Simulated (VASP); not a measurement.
# Ru (P6_3/mmc) in VASP: single point with PBE

Aim: the single point of Ru with PBE.

Program: VASP 6.6.1. These are calculated values, not measurements. Logs are shortened: lines on timing, memory, paths and dates and some standing lists are left out, and cuts for length are marked.

### Step 1. The cell of the first run

Symmetry: P6_3/mmc, No. 194, hexagonal system. Conventional cell: a = 2.742 Å, b = 2.742 Å, c = 4.354 Å, α = 90.00°, β = 90.00°, γ = 120.00°. Ru (site symmetry -6m2) has 12 Ru at 2.69 to 2.74 Å within 3.5 Å.

### Step 2. Single point, PBE

Contents of INCAR:

```
SYSTEM = Ru
  PREC = Accurate
  ENCUT = 500
  EDIFF = 1E-6
  ISMEAR = -1
  SIGMA = 0.5
  LREAL = .FALSE.
  LASPH = .TRUE.
  NELM = 120
  ALGO = Normal
  ISIF = 2
  LWAVE = .FALSE.
  LCHARG = .FALSE.
  GGA = PE
  NBANDS = 21
  GGA_COMPAT = .FALSE.
```

Contents of KPOINTS:

```
regular mesh
0
G
  16 16 9
  0 0 0
```

Contents of POSCAR:

```
Ru
1.0
    2.7415276837      0.0000000292      0.0000000000
   -1.3707638672      2.3742326046      0.0000000000
    0.0000000000      0.0000000000      4.3543212517
Ru
2
Direct
    0.3333333333      0.6666666667      0.2500000000
    0.6666666667      0.3333333333      0.7500000000
```

Potentials or basis: VASP PAW PBE potentials, release 64 (Ru_pv).

On the command line:

```bash
cat potpaw_PBE.64/Ru_pv/POTCAR > POTCAR
mpirun -np 1 vasp_std > vasp.out
```

OUTCAR:

```text
SYSTEM = Ru
   PREC = Accurate
   ENCUT = 500
   EDIFF = 1E-6
   ISMEAR = -1
   LREAL = .FALSE.
   LASPH = .TRUE.
   NELM = 120
   ISIF = 2
   GGA = PE

 ion  position               nearest neighbor table
   1  0.333  0.667  0.250-   2 2.69   2 2.69   2 2.69   2 2.69   2 2.69   2 2.69
   2  0.667  0.333  0.750-   1 2.69   1 2.69   1 2.69   1 2.69   1 2.69   1 2.69

  LATTYP: Found a hexagonal cell.
 ALAT       =     2.7415276837
 C/A-ratio  =     1.5882827949

  Lattice vectors:

 A1 = (   2.7415276837,   0.0000000292,   0.0000000000)
 A2 = (  -1.3707638672,   2.3742326046,   0.0000000000)
 A3 = (   0.0000000000,   0.0000000000,   4.3543212517)

Analysis of symmetry for initial positions (statically):
=====================================================================
 Subroutine PRICEL returns:
 Original cell was already a primitive cell.

 Routine SETGRP: Setting up the symmetry group for a
 hexagonal supercell.

 Subroutine GETGRP returns: Found 24 space group operations
 (whereof 12 operations were pure point group operations)
 out of a pool of 24 trial point group operations.

The static configuration has the point symmetry D_3d.
 The point group associated with its full space group is D_6h.

Analysis of symmetry for dynamics (positions and initial velocities):
=====================================================================
 Subroutine PRICEL returns:
 Original cell was already a primitive cell.

 Routine SETGRP: Setting up the symmetry group for a
 hexagonal supercell.

 Subroutine GETGRP returns: Found 24 space group operations
 (whereof 12 operations were pure point group operations)
 out of a pool of 24 trial point group operations.

The dynamic configuration has the point symmetry D_3d.
 The point group associated with its full space group is D_6h.

 Subroutine INISYM returns: Found 24 space group operations
 (whereof 12 operations are pure point group operations),
 and found     1 'primitive' translations

----------------------------------------------------------------------------------------

                                     Primitive cell

  volume of cell :      28.3424

  direct lattice vectors                    reciprocal lattice vectors
     2.741527684  0.000000029  0.000000000     0.364760130  0.210594364  0.000000000
    -1.370763867  2.374232605  0.000000000    -0.000000004  0.421188721  0.000000000
     0.000000000  0.000000000  4.354321252     0.000000000  0.000000000  0.229656918

  length of vectors
[... 80 lines left out ...]
   ENCUT  =  500.0 eV  36.75 Ry    6.06 a.u.   5.00  5.00  7.94*2*pi/ulx,y,z
   NELM   =    120;   NELMIN=  2; NELMDL= -5     # of ELM steps
   EDIFF  = 0.1E-05   stopping-criterion for ELM
   LREAL  =      F    real-space projection
   EDIFFG = 0.1E-04   stopping-criterion for IOM
   NSW    =      0    number of steps for IOM
   IBRION =     -1    ionic relax: 0-MD 1-quasi-New 2-CG
   NFREE  =      0    steps in history (QN), initial steepest desc. (CG)
   ISIF   =      2    stress and relaxation
   ISYM   =      2    0-nonsym 1-usesym 2-fastsym
   POTIM  = 0.5000    time-step for ionic-motion
   TEBEG  =    0.0;   TEEND  =   0.0 temperature during run
   PSTRESS=    0.0 pullay stress
   NELECT =      28.0000    total number of electrons
   NUPDOWN=      -1.0000    fix difference up-down
   EMIN   =  10.00;   EMAX   =-10.00  energy-range for DOS
   EFERMI =   0.00;   METHOD = LEGACY
   ISMEAR =    -1;   SIGMA  =   0.50  broadening in eV -4-tet -1-fermi 0-gaus
   EFERMI_NEDOS =   21; number of points for ismear=-14 and -15
   IALGO  =     38    algorithm
   IMIX   =      4    mixing-type and parameters
     AMIX     =   0.40;   BMIX     =  1.00
     AMIX_MAG =   1.60;   BMIX_MAG =  1.00
  volume/ion in A,a.u.               =      14.17        95.63
  Fermi-wavevector in a.u.,A,eV,Ry     =   1.630480  3.081160 36.170597  2.658464
  Thomas-Fermi vector in A             =   2.722774
   LORBIT       =      0    0 simple, 1 ext, 2 COOP (PROOUT), +10 PAW based schemes
   GGA     = PE    functional components
   LHFCALC =     F    Hartree Fock is set to
   AEXX    =    0.0000 exact exchange contribution
   IVDW    =     0    specifies the selected vdW correction
   LEPSILON=     F    determine dielectric tensor
   LRPA    =     F    only Hartree local field effects (RPA)
 non-spin polarized calculation
  energy-cutoff  :      500.00
  volume of cell :       28.34
 maximum number of plane-waves:       738
 NGX is ok and might be reduce to    20

 number of electron      28.0000010 magnetization

 Free energy of the ion-electron system (eV)
  ---------------------------------------------------
  ext. energy  EPLUGINS =         0.00000000
  ---------------------------------------------------
  free energy    TOTEN  =       -19.29887351 eV

  energy without entropy =      -17.44967152  energy(sigma->0) =      -18.37427251

 E-fermi :  12.1258     XC(G=0): -13.8449

 val. band max:       12.1256105827   @ k =   0.1250   0.0625   0.3333
 cond. band min:      12.1265190329   @ k =   0.4375   0.1250   0.4444
 fundamental gap:      0.0009084503
 Fermi energy:        12.1257700678

 k-point     1 :       0.0000    0.0000    0.0000
  band No.  band energies     occupation
      1     -31.3219      2.00000
      2     -30.5094      2.00000
      3     -30.5094      2.00000
      4     -30.3628      2.00000
      5     -30.3628      2.00000
      6     -30.3327      2.00000
[... 565 lines left out ...]
     20      22.6772      0.00000
     21      22.7155      0.00000

 [... further k-points ...]

------------------------ aborting loop because EDIFF is reached ----------------------------------------

  FORCE on cell =-STRESS in cart. coord.  units (eV):
  Direction    XX          YY          ZZ          XY          YZ          ZX
  --------------------------------------------------------------------------------------
  -------------------------------------------------------------------------------------
  Total       -0.0059828     -0.0059828     -0.0059438      0.0000000     -0.0000000      0.0000000
  in kB       -0.3382065     -0.3382065     -0.3359986      0.0000000     -0.0000000      0.0000000
  external PRESSURE =      -0.3374705 kB  Pullay stress =       0.0000000 kB

 VOLUME and BASIS-vectors are now :
 -----------------------------------------------------------------------------
  energy-cutoff  :      500.00
  volume of cell :       28.34
      direct lattice vectors                 reciprocal lattice vectors
     2.741527684  0.000000029  0.000000000     0.364760130  0.210594364  0.000000000
    -1.370763867  2.374232605  0.000000000    -0.000000004  0.421188721  0.000000000
     0.000000000  0.000000000  4.354321252     0.000000000  0.000000000  0.229656918

 POSITION                                       TOTAL-FORCE (eV/Angst)
 -----------------------------------------------------------------------------------
     -0.00000      1.58282      1.08858         0.000000     -0.000000      0.000000
      1.37076      0.79141      3.26574        -0.000000      0.000000      0.000000
 -----------------------------------------------------------------------------------
    total drift:                               -0.000000      0.000000     -0.000000

  FREE ENERGIE OF THE ION-ELECTRON SYSTEM (eV)
  ---------------------------------------------------
  free  energy   TOTEN  =       -19.2988735057 eV

  energy  without entropy=      -17.4496715162  energy(sigma->0) =      -18.37427251
```

Wall time 51 s (1 thread of Intel Xeon 8481C, shared host); peak memory 0.18 GiB.

What came out:

* Free energy: -19.2989 eV
* Pressure: 0.0 GPa
* Band gap on the k mesh: zero (bands 14 and 15 overlap by 3.00 eV)

Caveat: so wide a smearing shifts energies and pressures.
